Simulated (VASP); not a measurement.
# Ni2BiS2 (I4/mmm) in VASP: single point with r2SCAN

Aim: the single point of Ni2BiS2 with r2SCAN.

All numbers are computed with VASP 6.6.1; they aren't measurements. Logs are shortened: lines on timing, memory, paths and dates and some standing lists are left out, and cuts for length are marked.

## 1. The cell of the first run

The structure is tetragonal, space group I4/mmm (No. 139). The conventional cell has a = 3.896 Å, b = 3.896 Å, c = 13.122 Å, α = 90.00°, β = 90.00°, γ = 90.00°. Ni (site symmetry -4m2) has 4 S at 2.42 Å and 4 Ni at 2.76 Å within 3.2 Å. Within 3.2 Å of S (site symmetry 4mm) lie 4 Ni at 2.42 Å. Within 4.4 Å of Bi (site symmetry 4/mmm) lie 8 S at 3.31 Å and 8 Ni at 3.82 Å and 4 Bi at 3.90 Å.

## 2. Single point, r2SCAN

Input file POSCAR:

```
Ni2BiS2
1.0
    0.0000000000      3.8963800000      0.0000000000
    3.8963800000      0.0000000000      0.0000000000
    1.9481900000      1.9481900000     -6.5607560000
Ni S Bi
2 2 1
Direct
    0.7500000000      0.2500000000      0.5000000000
    0.2500000000      0.7500000000      0.5000000000
    0.3600000000      0.3600000000      0.2800000000
    0.6400000000      0.6400000000      0.7200000000
    0.0000000000      0.0000000000      0.0000000000
```

Input file INCAR.step1:

```
ALGO = Normal
EDIFF = 1E-4
ENCUT = 520
GGA = PE
ISMEAR = -1
LASPH = T
LCHARG = F
LREAL = F
LWAVE = T
NBANDS = 32
NELM = 100
PREC = Accurate
SIGMA = 0.1
```

Input file INCAR.step2:

```
ALGO = Normal
EDIFF = 1E-6
ENCUT = 520
ISIF = 2
ISMEAR = -1
ISTART = 1
LASPH = T
LCHARG = F
LMIXTAU = T
LREAL = F
LWAVE = F
METAGGA = R2SCAN
NBANDS = 32
NELM = 100
PREC = Accurate
SIGMA = 0.1
```

Input file KPOINTS:

```
k-points
0
Gamma
  9 9 9
```

Potentials or basis: VASP PAW PBE potentials, release 64 (Ni, S, Bi_d).

On the command line:

```
> cat potpaw_PBE.64/Ni/POTCAR potpaw_PBE.64/S/POTCAR potpaw_PBE.64/Bi_d/POTCAR > POTCAR
> cp INCAR.step1 INCAR
> mpirun -np 1 vasp_std > vasp.out
> cp INCAR.step2 INCAR
> mpirun -np 1 vasp_std > vasp.out
```

OUTCAR:

```text
EDIFF = 1E-6
   ENCUT = 520
   ISIF = 2
   ISMEAR = -1
   ISTART = 1
   LASPH = T
   LREAL = F
   METAGGA = R2SCAN
   NELM = 100
   PREC = Accurate

 ion  position               nearest neighbor table
   1  0.750  0.250  0.500-   3 2.42   4 2.42   4 2.42   3 2.42   2 2.76   2 2.76   2 2.76   2 2.76

   2  0.250  0.750  0.500-   3 2.42   4 2.42   4 2.42   3 2.42   1 2.76   1 2.76   1 2.76   1 2.76

   3  0.360  0.360  0.280-   2 2.42   1 2.42   1 2.42   2 2.42   5 3.31   5 3.31   5 3.31   5 3.31

   4  0.640  0.640  0.720-   2 2.42   1 2.42   1 2.42   2 2.42   5 3.31   5 3.31   5 3.31   5 3.31

   5  0.000  0.000  0.000-   4 3.31   4 3.31   4 3.31   3 3.31   4 3.31   3 3.31   3 3.31   3 3.31

  LATTYP: Found a body centered tetragonal cell.
 ALAT       =     3.8963800000
 C/A-ratio  =     3.3676160949

  Lattice vectors:

 A1 = (  -1.9481900000,   1.9481900000,   6.5607560000)
 A2 = (   1.9481900000,  -1.9481900000,   6.5607560000)
 A3 = (   1.9481900000,   1.9481900000,  -6.5607560000)

Analysis of symmetry for initial positions (statically):
=====================================================================
 Subroutine PRICEL returns:
 Original cell was already a primitive cell.

 Routine SETGRP: Setting up the symmetry group for a
 body centered tetragonal supercell.

 Subroutine GETGRP returns: Found 16 space group operations
 (whereof 16 operations were pure point group operations)
 out of a pool of 16 trial point group operations.

The static configuration has the point symmetry D_4h.

Analysis of symmetry for dynamics (positions and initial velocities):
=====================================================================
 Subroutine PRICEL returns:
 Original cell was already a primitive cell.

 Routine SETGRP: Setting up the symmetry group for a
 body centered tetragonal supercell.

 Subroutine GETGRP returns: Found 16 space group operations
 (whereof 16 operations were pure point group operations)
 out of a pool of 16 trial point group operations.

The dynamic configuration has the point symmetry D_4h.

 Subroutine INISYM returns: Found 16 space group operations
 (whereof 16 operations are pure point group operations),
 and found     1 'primitive' translations

----------------------------------------------------------------------------------------

                                     Primitive cell

  volume of cell :      99.6039

  direct lattice vectors                    reciprocal lattice vectors
     0.000000000  3.896380000  0.000000000     0.000000000  0.256648479  0.076210729
     3.896380000  0.000000000  0.000000000     0.256648479  0.000000000  0.076210729
     1.948190000  1.948190000 -6.560756000     0.000000000  0.000000000 -0.152421459

  length of vectors
     3.896380000  3.896380000  7.115785821     0.267724704  0.267724704  0.152421459

  position of ions in fractional coordinates (direct lattice)
     0.750000000  0.250000000  0.500000000
     0.250000000  0.750000000  0.500000000
     0.360000000  0.360000000  0.280000000
     0.640000000  0.640000000  0.720000000
     0.000000000  0.000000000  0.000000000

  ion indices of the primitive-cell ions
   primitive index   ion index
                 1           1
                 2           2
                 3           3
                 4           4
                 5           5

----------------------------------------------------------------------------------------

 KPOINTS: k-points

Automatic generation of k-mesh.
 Grid dimensions read from file:
 generate k-points for:    9    9    9

 Generating k-lattice:

  Cartesian coordinates                     Fractional coordinates (reciprocal lattice)
     0.000000000  0.028516498  0.008467859     0.111111111  0.000000000  0.000000000
     0.028516498  0.000000000  0.008467859     0.000000000  0.111111111  0.000000000
     0.000000000  0.000000000 -0.016935718     0.000000000  0.000000000  0.111111111

  Length of vectors
     0.029747189  0.029747189  0.016935718

  Shift w.r.t. Gamma in fractional coordinates (k-lattice)
     0.000000000  0.000000000  0.000000000

 Subroutine IBZKPT returns following result:
 ===========================================

 Found     75 irreducible k-points:

 Following reciprocal coordinates:
            Coordinates               Weight
  0.000000  0.000000  0.000000      1.000000
  0.111111  0.000000 -0.000000      8.000000
  0.222222  0.000000 -0.000000      8.000000
  0.333333  0.000000 -0.000000      8.000000
  0.444444  0.000000 -0.000000      8.000000
  0.111111  0.111111 -0.000000      8.000000
[... 16 lines left out ...]
 -0.333333  0.333333  0.000000      4.000000
  0.444444  0.444444 -0.000000      8.000000
 [... further k-points ...]
   k-points           NKPTS =     75   k-points in BZ     NKDIM =     75   number of bands    NBANDS=     32
   number of dos      NEDOS =    301   number of ions     NIONS =      5
   total plane-waves  NPLWV =  48600
   dimension x,y,z NGX =    30 NGY =   30 NGZ =   54
   dimension x,y,z NGXF=    60 NGYF=   60 NGZF=  108
   ions per type =               2   2   1
   NGX,Y,Z   is equivalent  to a cutoff of  12.80, 12.80, 12.62 a.u.
   NGXF,Y,Z  is equivalent  to a cutoff of  25.60, 25.60, 25.23 a.u.
 SYSTEM =  unknown system
   PREC   = accura    normal or accurate (medium, high low for compatibility)
   ISTART =      1    job   : 0-new  1-cont  2-samecut
   ICHARG =      0    charge: 1-file 2-atom 10-const
   ISPIN  =      1    spin polarized calculation?
   LNONCOLLINEAR =      F non collinear calculations
   LSORBIT =      F    spin-orbit coupling
   LASPH  =      T    aspherical Exc in radial PAW
   ENCUT  =  520.0 eV  38.22 Ry    6.18 a.u.   7.24  7.24 13.23*2*pi/ulx,y,z
   NELM   =    100;   NELMIN=  2; NELMDL=  0     # of ELM steps
   EDIFF  = 0.1E-05   stopping-criterion for ELM
   LREAL  =      F    real-space projection
   EDIFFG = 0.1E-04   stopping-criterion for IOM
   NSW    =      0    number of steps for IOM
   IBRION =     -1    ionic relax: 0-MD 1-quasi-New 2-CG
   NFREE  =      0    steps in history (QN), initial steepest desc. (CG)
   ISIF   =      2    stress and relaxation
   ISYM   =      2    0-nonsym 1-usesym 2-fastsym
   POTIM  = 0.5000    time-step for ionic-motion
   TEBEG  =    0.0;   TEEND  =   0.0 temperature during run
   PSTRESS=    0.0 pullay stress
   NELECT =      47.0000    total number of electrons
   NUPDOWN=      -1.0000    fix difference up-down
   EMIN   =  10.00;   EMAX   =-10.00  energy-range for DOS
   EFERMI =   0.00;   METHOD = LEGACY
   ISMEAR =    -1;   SIGMA  =   0.10  broadening in eV -4-tet -1-fermi 0-gaus
   EFERMI_NEDOS =   21; number of points for ismear=-14 and -15
   IALGO  =     38    algorithm
   IMIX   =      4    mixing-type and parameters
     AMIX     =   0.40;   BMIX     =  1.00
     AMIX_MAG =   1.60;   BMIX_MAG =  1.00
  volume/ion in A,a.u.               =      19.92       134.43
  Fermi-wavevector in a.u.,A,eV,Ry     =   1.274526  2.408504 22.101520  1.624416
  Thomas-Fermi vector in A             =   2.407289
   LORBIT       =      0    0 simple, 1 ext, 2 COOP (PROOUT), +10 PAW based schemes
   METAGGA = R2SCAN    functional components
   LHFCALC =     F    Hartree Fock is set to
   AEXX    =    0.0000 exact exchange contribution
   IVDW    =     0    specifies the selected vdW correction
   LEPSILON=     F    determine dielectric tensor
   LRPA    =     F    only Hartree local field effects (RPA)
 non-spin polarized calculation
  energy-cutoff  :      520.00
  volume of cell :       99.60
 maximum number of plane-waves:      2702
 NGX is ok and might be reduce to    30
   NGX = 15   NGY = 15   NGZ = 27

 number of electron      46.9999990 magnetization

 Free energy of the ion-electron system (eV)
  ---------------------------------------------------
  ext. energy  EPLUGINS =         0.00000000
  ---------------------------------------------------
  free energy    TOTEN  =       -98.10708125 eV

  energy without entropy =      -97.91954880  energy(sigma->0) =      -98.01331502

 E-fermi :   6.4578     XC(G=0): -11.0557

 val. band max:        6.4560352466   @ k =   0.2222   0.2222   0.1111
 cond. band min:       6.4606556096   @ k =  -0.4444   0.1111   0.0000
 fundamental gap:      0.0046203630
 Fermi energy:         6.4577548513

 k-point     1 :       0.0000    0.0000    0.0000
  band No.  band energies     occupation
      1     -17.9275      2.00000
      2     -17.8864      2.00000
      3     -17.8864      2.00000
      4     -17.8767      2.00000
      5     -17.8195      2.00000
      6      -8.5500      2.00000
[... 24 lines left out ...]
     31      13.3187      0.00000
     32      13.3253      0.00000

 k-point     2 :       0.1111    0.0000   -0.0000
  band No.  band energies     occupation
      1     -17.9261      2.00000
      2     -17.8883      2.00000
      3     -17.8862      2.00000
      4     -17.8725      2.00000
      5     -17.8211      2.00000
      6      -8.4699      2.00000
[... 24 lines left out ...]
     31      12.4276      0.00000
     32      13.3752      0.00000

 k-point     3 :       0.2222    0.0000   -0.0000
  band No.  band energies     occupation
      1     -17.9231      2.00000
      2     -17.8931      2.00000
      3     -17.8858      2.00000
      4     -17.8609      2.00000
      5     -17.8250      2.00000
      6      -8.2459      2.00000
[... 24 lines left out ...]
     31      12.3469      0.00000
     32      13.3986      0.00000

 k-point     4 :       0.3333    0.0000   -0.0000
  band No.  band energies     occupation
      1     -17.9207      2.00000
      2     -17.8985      2.00000
      3     -17.8852      2.00000
      4     -17.8468      2.00000
      5     -17.8294      2.00000
      6      -7.9349      2.00000
[... 654 lines left out ...]
     31      12.8719      0.00000
     32      15.2172      0.00000

 k-point    23 :      -0.3333    0.3333    0.0000
  band No.  band energies     occupation
      1     -17.9082      2.00000
      2     -17.8967      2.00000
      3     -17.8960      2.00000
      4     -17.8418      2.00000
      5     -17.8224      2.00000
      6      -7.5683      2.00000
[... 24 lines left out ...]
     31      12.7153      0.00000
     32      14.9848      0.00000

 k-point    24 :       0.4444    0.4444   -0.0000
  band No.  band energies     occupation
      1     -17.9027      2.00000
      2     -17.8990      2.00000
      3     -17.8988      2.00000
      4     -17.8492      2.00000
      5     -17.8061      2.00000
      6      -7.2687      2.00000
[... 24 lines left out ...]
     31      13.2337      0.00000
     32      15.1863      0.00000

 [... further k-points ...]
[... 5 lines left out ...]
  --------------------------------------------------------------------------------------
  -------------------------------------------------------------------------------------
  Total       -8.7980846     -8.7980846     -6.6718507      0.0000000      0.0000000      0.0000000
  in kB     -141.5214337   -141.5214337   -107.3199353      0.0000000      0.0000000      0.0000000
  external PRESSURE =    -130.1209342 kB  Pullay stress =       0.0000000 kB

 VOLUME and BASIS-vectors are now :
 -----------------------------------------------------------------------------
  energy-cutoff  :      520.00
  volume of cell :       99.60
      direct lattice vectors                 reciprocal lattice vectors
     0.000000000  3.896380000  0.000000000     0.000000000  0.256648479  0.076210729
     3.896380000  0.000000000  0.000000000     0.256648479  0.000000000  0.076210729
     1.948190000  1.948190000 -6.560756000     0.000000000  0.000000000 -0.152421459

 POSITION                                       TOTAL-FORCE (eV/Angst)
 -----------------------------------------------------------------------------------
      1.94819      3.89638     -3.28038         0.000000     -0.000000     -0.000000
      3.89638      1.94819     -3.28038        -0.000000      0.000000     -0.000000
      1.94819      1.94819     -1.83701         0.000000      0.000000     -1.485868
      3.89638      3.89638     -4.72374        -0.000000     -0.000000      1.485868
      0.00000      0.00000      0.00000         0.000000     -0.000000     -0.000000
 -----------------------------------------------------------------------------------
    total drift:                                0.000000     -0.000000     -0.000000

  FREE ENERGIE OF THE ION-ELECTRON SYSTEM (eV)
  ---------------------------------------------------
  free  energy   TOTEN  =       -98.1070812471 eV

  energy  without entropy=      -97.9195487987  energy(sigma->0) =      -98.01331502
```

Wall time 15 min (1 thread of Intel Xeon 6975P-C, shared host); peak memory 0.38 GiB.

What came out:

| Item | Value |
| --- | --- |
| Free energy | -98.1071 eV |
| Pressure | -13.0 GPa |
| Largest force | 1.486 eV/Å |

Forces in eV/Å, atoms in the order of the input:
```
Ni   0.000  0.000  0.000
Ni   0.000  0.000  0.000
S    0.000  0.000 -1.486
S    0.000  0.000  1.486
Bi   0.000  0.000  0.000
```

Stress tensor (GPa, compression positive):
```
-14.15   0.00   0.00
  0.00 -14.15   0.00
  0.00   0.00 -10.73
```

Caveat: the PAW data sets were made with another functional, which shifts forces and pressure a little; spin-orbit coupling is left out, which moves the levels of the heavy elements; the run has no spin polarisation.
